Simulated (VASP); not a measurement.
# Y (Fm-3m) in VASP: notebook

The runs below take Y through relaxation of cell and atoms, single point, with PBEsol, PBEsol+D4.

All numbers are computed with VASP 6.6.1; they aren't measurements. Logs are shortened: lines on timing, memory, paths and dates and some standing lists are left out, and cuts for length are marked.

**1. The cell of the first run**

It takes space group Fm-3m (No. 225, cubic). Conventional cell: a = 5.006 Å, b = 5.006 Å, c = 5.006 Å, α = 90.00°, β = 90.00°, γ = 90.00°. Within 4.7 Å of Y (site symmetry m-3m) lie 12 Y at 3.54 Å.

This isn't the form of Y at room conditions, which is hcp.

**2. Relaxation of cell and atoms, PBEsol**

INCAR reads:

```
PREC = Accurate
ENCUT = 500
EDIFF = 1E-7
ISMEAR = -1
SIGMA = 0.1
LREAL = False
LASPH = True
NELM = 120
ALGO = Normal
ISIF = 3
LWAVE = False
LCHARG = False
GGA = PS
IBRION = 2
NSW = 60
EDIFFG = -0.005
GGA_COMPAT = False
NELMIN = 4
```

KPOINTS reads:

```
Automatic mesh
0
Gamma
  13 13 13
```

POSCAR reads:

```
Y
1.0
    0.0000000000      2.5031427144      2.5031427144
    2.5031427144      0.0000000000      2.5031427144
    2.5031427144      2.5031427144      0.0000000000
Y
1
Direct
    0.0000000000      0.0000000000      0.0000000000
```

Potentials or basis: VASP PAW PBE potentials, release 64 (Y_sv).

On the command line:

```bash
> cat potpaw_PBE.64/Y_sv/POTCAR > POTCAR
> mpirun -np 1 vasp_std > vasp.out
```

OUTCAR:

```text
PREC = Accurate
   ENCUT = 500
   EDIFF = 1E-7
   ISMEAR = -1
   LREAL = False
   LASPH = True
   NELM = 120
   ISIF = 3
   GGA = PS
   IBRION = 2
   NSW = 60
   EDIFFG = -0.005
   NELMIN = 4

 ion  position               nearest neighbor table
   1  0.000  0.000  0.000-

  LATTYP: Found a face centered cubic cell.
 ALAT       =     5.0062854288

  Lattice vectors:

 A1 = (   0.0000000000,   2.5031427144,   2.5031427144)
 A2 = (   2.5031427144,   0.0000000000,   2.5031427144)
 A3 = (   2.5031427144,   2.5031427144,   0.0000000000)

Analysis of symmetry for initial positions (statically):
=====================================================================
 Subroutine PRICEL returns:
 Original cell was already a primitive cell.

 Routine SETGRP: Setting up the symmetry group for a
 face centered cubic supercell.

 Subroutine GETGRP returns: Found 48 space group operations
 (whereof 48 operations were pure point group operations)
 out of a pool of 48 trial point group operations.

The static configuration has the point symmetry O_h .

Analysis of symmetry for dynamics (positions and initial velocities):
=====================================================================
 Subroutine PRICEL returns:
 Original cell was already a primitive cell.

 Routine SETGRP: Setting up the symmetry group for a
 face centered cubic supercell.

 Subroutine GETGRP returns: Found 48 space group operations
 (whereof 48 operations were pure point group operations)
 out of a pool of 48 trial point group operations.

The dynamic configuration has the point symmetry O_h .

 Subroutine INISYM returns: Found 48 space group operations
 (whereof 48 operations are pure point group operations),
 and found     1 'primitive' translations

----------------------------------------------------------------------------------------

                                     Primitive cell

  volume of cell :      31.3680

  direct lattice vectors                    reciprocal lattice vectors
     0.000000000  2.503142714  2.503142714    -0.199748899  0.199748899  0.199748899
     2.503142714  0.000000000  2.503142714     0.199748899 -0.199748899  0.199748899
     2.503142714  2.503142714  0.000000000     0.199748899  0.199748899 -0.199748899

  length of vectors
     3.539978375  3.539978375  3.539978375     0.345975241  0.345975241  0.345975241

  position of ions in fractional coordinates (direct lattice)
     0.000000000  0.000000000  0.000000000

  ion indices of the primitive-cell ions
   primitive index   ion index
                 1           1

----------------------------------------------------------------------------------------

 KPOINTS: Automatic mesh

Automatic generation of k-mesh.
 Grid dimensions read from file:
 generate k-points for:   13   13   13

 Generating k-lattice:

  Cartesian coordinates                     Fractional coordinates (reciprocal lattice)
    -0.015365300  0.015365300  0.015365300     0.076923077  0.000000000  0.000000000
     0.015365300 -0.015365300  0.015365300     0.000000000  0.076923077  0.000000000
     0.015365300  0.015365300 -0.015365300     0.000000000  0.000000000  0.076923077

  Length of vectors
     0.026613480  0.026613480  0.026613480

  Shift w.r.t. Gamma in fractional coordinates (k-lattice)
     0.000000000  0.000000000  0.000000000

 Subroutine IBZKPT returns following result:
 ===========================================

 Found     84 irreducible k-points:

 Following reciprocal coordinates:
            Coordinates               Weight
  0.000000  0.000000  0.000000      1.000000
  0.076923  0.000000  0.000000      8.000000
  0.153846  0.000000  0.000000      8.000000
  0.230769  0.000000  0.000000      8.000000
  0.307692  0.000000  0.000000      8.000000
  0.384615  0.000000  0.000000      8.000000
[... 16 lines left out ...]
  0.384615  0.153846  0.000000     24.000000
  0.461538  0.153846  0.000000     24.000000
 [... further k-points ...]
   k-points           NKPTS =     84   k-points in BZ     NKDIM =     84   number of bands    NBANDS=      9
   number of dos      NEDOS =    301   number of ions     NIONS =      1
   total plane-waves  NPLWV =  21952
   dimension x,y,z NGX =    28 NGY =   28 NGZ =   28
   dimension x,y,z NGXF=    56 NGYF=   56 NGZF=   56
   ions per type =               1
   NGX,Y,Z   is equivalent  to a cutoff of  13.15, 13.15, 13.15 a.u.
   NGXF,Y,Z  is equivalent  to a cutoff of  26.30, 26.30, 26.30 a.u.
 SYSTEM =  unknown system
   PREC   = accura    normal or accurate (medium, high low for compatibility)
   ISTART =      0    job   : 0-new  1-cont  2-samecut
   ICHARG =      2    charge: 1-file 2-atom 10-const
   ISPIN  =      1    spin polarized calculation?
   LNONCOLLINEAR =      F non collinear calculations
   LSORBIT =      F    spin-orbit coupling
   LASPH  =      T    aspherical Exc in radial PAW
   ENCUT  =  500.0 eV  36.75 Ry    6.06 a.u.   6.45  6.45  6.45*2*pi/ulx,y,z
   NELM   =    120;   NELMIN=  4; NELMDL= -5     # of ELM steps
   EDIFF  = 0.1E-06   stopping-criterion for ELM
   LREAL  =      F    real-space projection
   EDIFFG = -.5E-02   stopping-criterion for IOM
   NSW    =     60    number of steps for IOM
   IBRION =      2    ionic relax: 0-MD 1-quasi-New 2-CG
   NFREE  =      1    steps in history (QN), initial steepest desc. (CG)
   ISIF   =      3    stress and relaxation
   ISYM   =      2    0-nonsym 1-usesym 2-fastsym
   POTIM  = 0.5000    time-step for ionic-motion
   TEBEG  =    0.0;   TEEND  =   0.0 temperature during run
   PSTRESS=    0.0 pullay stress
   NELECT =      11.0000    total number of electrons
   NUPDOWN=      -1.0000    fix difference up-down
   EMIN   =  10.00;   EMAX   =-10.00  energy-range for DOS
   EFERMI =   0.00;   METHOD = LEGACY
   ISMEAR =    -1;   SIGMA  =   0.10  broadening in eV -4-tet -1-fermi 0-gaus
   EFERMI_NEDOS =   21; number of points for ismear=-14 and -15
   IALGO  =     38    algorithm
   IMIX   =      4    mixing-type and parameters
     AMIX     =   0.40;   BMIX     =  1.00
     AMIX_MAG =   1.60;   BMIX_MAG =  1.00
  volume/ion in A,a.u.               =      31.37       211.68
  Fermi-wavevector in a.u.,A,eV,Ry     =   1.154454  2.181602 18.133368  1.332765
  Thomas-Fermi vector in A             =   2.291091
   LORBIT       =      0    0 simple, 1 ext, 2 COOP (PROOUT), +10 PAW based schemes
   GGA     = PS    functional components
   LHFCALC =     F    Hartree Fock is set to
   AEXX    =    0.0000 exact exchange contribution
   IVDW    =     0    specifies the selected vdW correction
   LEPSILON=     F    determine dielectric tensor
   LRPA    =     F    only Hartree local field effects (RPA)
 conjugate gradient relaxation of ions
 non-spin polarized calculation
  energy-cutoff  :      500.00
  volume of cell :       31.37
 maximum number of plane-waves:       821
 NGX is ok and might be reduce to    28

--------------------------------------- Ionic step        1  -------------------------------------------

 number of electron      10.9999999 magnetization

 Free energy of the ion-electron system (eV)
  ---------------------------------------------------
  ext. energy  EPLUGINS =         0.00000000
  ---------------------------------------------------
  free energy    TOTEN  =        -6.82516245 eV

  energy without entropy =       -6.77478164  energy(sigma->0) =       -6.79997205

------------------------ aborting loop because EDIFF is reached ----------------------------------------

  FORCE on cell =-STRESS in cart. coord.  units (eV):
  Direction    XX          YY          ZZ          XY          YZ          ZX
  --------------------------------------------------------------------------------------
  -------------------------------------------------------------------------------------
  Total       -0.1344351     -0.1344351     -0.1344351     -0.0000000      0.0000000      0.0000000
  in kB       -6.8665137     -6.8665137     -6.8665137     -0.0000000      0.0000000      0.0000000
  external PRESSURE =      -6.8665137 kB  Pullay stress =       0.0000000 kB
[... 55 lines left out ...]
  energy  without entropy=       -6.7774518856  energy(sigma->0) =       -6.80188170

--------------------------------------- Ionic step        3  -------------------------------------------

 number of electron      10.9999999 magnetization

 Free energy of the ion-electron system (eV)
  ---------------------------------------------------
  ext. energy  EPLUGINS =         0.00000000
  ---------------------------------------------------
  free energy    TOTEN  =        -6.82633038 eV

  energy without entropy =       -6.77730063  energy(sigma->0) =       -6.80181551

 E-fermi :   3.2443     XC(G=0):  -9.7813

 val. band max:        3.2405913217   @ k =   0.4615   0.2308   0.0769
 cond. band min:       3.2534706735   @ k =  -0.2308   0.3846   0.1538
 fundamental gap:      0.0128793518
 Fermi energy:         3.2442908955

 k-point     1 :       0.0000    0.0000    0.0000
  band No.  band energies     occupation
      1     -39.2143      2.00000
      2     -18.8857      2.00000
      3     -18.8857      2.00000
      4     -18.8857      2.00000
      5      -1.6080      2.00000
      6       5.0786      0.00000
      7       5.0786      0.00000
      8       5.0786      0.00000
      9       7.2277      0.00000
[... 265 lines left out ...]
 k-point    24 :       0.4615    0.1538    0.0000
  band No.  band energies     occupation
      1     -39.1288      2.00000
      2     -19.4851      2.00000
      3     -19.0512      2.00000
      4     -19.0103      2.00000
      5       1.5104      2.00000
      6       3.3966      0.35813
      7       4.4417      0.00001
      8       5.4975      0.00000
      9       8.4993      0.00000

 [... further k-points ...]
[... 5 lines left out ...]
  --------------------------------------------------------------------------------------
  -------------------------------------------------------------------------------------
  Total       -0.0028716     -0.0028716     -0.0028716     -0.0000000     -0.0000000      0.0000000
  in kB       -0.1492250     -0.1492250     -0.1492250     -0.0000000     -0.0000000      0.0000000
  external PRESSURE =      -0.1492250 kB  Pullay stress =       0.0000000 kB
[... 16 lines left out ...]
  FREE ENERGIE OF THE ION-ELECTRON SYSTEM (eV)
  ---------------------------------------------------
  free  energy   TOTEN  =        -6.8263303768 eV

  energy  without entropy=       -6.7773006349  energy(sigma->0) =       -6.80181551

 reached required accuracy - stopping structural energy minimisation
```

Run time: 71 s. Hardware: 1 thread of Intel Xeon 8481C, shared host; peak memory 0.19 GiB.

Results:

| Property | Result |
| --- | --- |
| Free energy | -6.8263 eV |
| Relaxed volume | 30.83 Å³/atom |
| Relaxed cell | a = 3.520 Å, b = 3.520 Å, c = 3.520 Å, α = 60.00°, β = 60.00°, γ = 60.00° |
| Space group after relaxing (to 0.1 Å) | Fm-3m (No. 225) |
| Energy gained by relaxing | 1.2 meV/atom |
| Ionic steps | 3 |
| Pressure after relaxing | 0.0 GPa |
| Band gap on the k mesh | zero (an odd number of electrons rules out a gap without spin polarisation) |

The path:
```
step  energy change (eV)  largest force (eV/Å)  pressure (GPa)  volume (Å³)
   1              0.0000                0.0000           -0.69        31.37
   2             -0.0011                0.0000            0.10        30.76
   3             -0.0012                0.0000           -0.01        30.83
```

Final structure:
```xyz
1
Lattice="0.0000 2.4888 2.4888 2.4888 0.0000 2.4888 2.4888 2.4888 0.0000" Properties=species:S:1:pos:R:3 pbc="T T T"
Y     0.0000    0.0000    0.0000
```

Caveat: the PAW data sets were made with another functional, which shifts forces and pressure a little.

**3. Single point, PBEsol+D4**

This run uses another cell than the first one, of 21.68 Å³/atom.

INCAR reads:

```
PREC = Accurate
ENCUT = 500
EDIFF = 1E-6
ISMEAR = -1
SIGMA = 0.1
LREAL = False
LASPH = True
NELM = 120
ALGO = Normal
ISIF = 2
LWAVE = False
LCHARG = True
GGA = PS
IVDW = 13
LELF = True
LVHAR = True
NBANDS = 12
GGA_COMPAT = False
```

KPOINTS reads:

```
regular mesh
0
Gamma
  13 13 13
```

POSCAR reads:

```
Y
1.0
    0.0000000000      2.2129847788      2.2129847788
    2.2129847788      0.0000000000      2.2129847788
    2.2129847788      2.2129847788      0.0000000000
Y
1
Direct
    0.0000000000      0.0000000000      0.0000000000
```

Potentials or basis: VASP PAW PBE potentials, release 64 (Y_sv).

On the command line:

```bash
> cat potpaw_PBE.64/Y_sv/POTCAR > POTCAR
> mpirun -np 1 vasp_std > vasp.out
```

Wall time 16 s (1 thread of Intel Xeon (Emerald Rapids), shared host); peak memory 0.17 GiB.

Results (log left out):

- Free energy: -6.4740 eV
- Pressure: 23.5 GPa
- Band gap on the k mesh: zero (an odd number of electrons rules out a gap without spin polarisation)
- Dispersion energy per atom: -0.212 eV

Levels at points of the mesh, in eV from the Fermi level:
```csv
k point,band 2,band 3,band 4,band 5,band 6,band 7,band 8,band 9
"(0.00, 0.00, 0.00)",-20.94,-20.94,-20.94,-5.02,2.16,2.16,2.16,5.40
```

Caveat: the cell stands under pressure; the PAW data sets were made with another functional, which shifts forces and pressure a little.

The gap in the log of VASP goes by the Fermi energy; the results here count the filled bands.